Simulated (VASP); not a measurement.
**AcS: relaxation of shape and atoms at fixed volume with PBE**

The system is AcS.

```xyz
4
Lattice="5.2888 0.0000 0.0000 -2.6444 4.5803 0.0000 0.0000 0.0000 6.1725" Properties=species:S:1:pos:R:3 pbc="T T T"
Ac    2.6444    1.5268    0.3865
Ac    0.0000    3.0535    3.4727
S     2.6444    1.5268    3.4726
S     0.0000    3.0535    0.3863
```

```json
{"Program": "VASP 6.6.1", "Task": "relaxation of shape and atoms at fixed volume", "Functional": "PBE", "Potentials or basis": "VASP PAW PBE potentials, release 64 (Ac, S)", "Cutoff": "600 eV", "k mesh": "6 × 6 × 4", "Occupations": "gaussian, width 0.05 eV", "Spin": "no spin polarisation", "Dipole correction": "no", "Further INCAR settings": "ALGO = Normal; EDIFF = 1e-07; IBRION = 2; EDIFFG = -0.01; NSW = 60; ISIF = 4"}
```

- Pressure after relaxing: -3.4 GPa
- Band gap on the k mesh: zero (bands 17 and 18 overlap by 1.49 eV)

Final structure:
```
Ac S
1.0
     5.28885    0.00000    0.00000
    -2.64442    4.58028    0.00000
     0.00000    0.00000    6.17247
Ac S
2 2
Direct
  0.66667 0.33333 0.06261
  0.33333 0.66667 0.56261
  0.66667 0.33333 0.56259
  0.33333 0.66667 0.06259
```

Levels at points of the mesh, in eV from the Fermi level:
```csv
k point,band 14,band 15,band 16,band 17,band 18,band 19,band 20,band 21
"(0.00, 0.00, 0.00)",-4.17,-3.51,-3.39,-0.92,0.02,0.02,1.54,2.11
"(0.50, 0.00, 0.00)",-3.66,-3.64,-3.61,-0.52,-0.12,-0.09,1.61,1.79
"(0.00, 0.00, 0.50)",-4.37,-4.37,-4.37,0.17,0.17,1.94,1.94,1.94
"(0.50, 0.00, 0.50)",-4.27,-3.81,-3.81,0.42,0.42,1.46,1.46,2.17
```

Wall time 64 s on 1 thread of Intel(R) Xeon(R) Platinum 8375C CPU @ 2.90GHz (Ice Lake) (shared host), peak memory 0.32 GiB.

Caveat: spin-orbit coupling is left out, which moves the levels of the heavy elements.
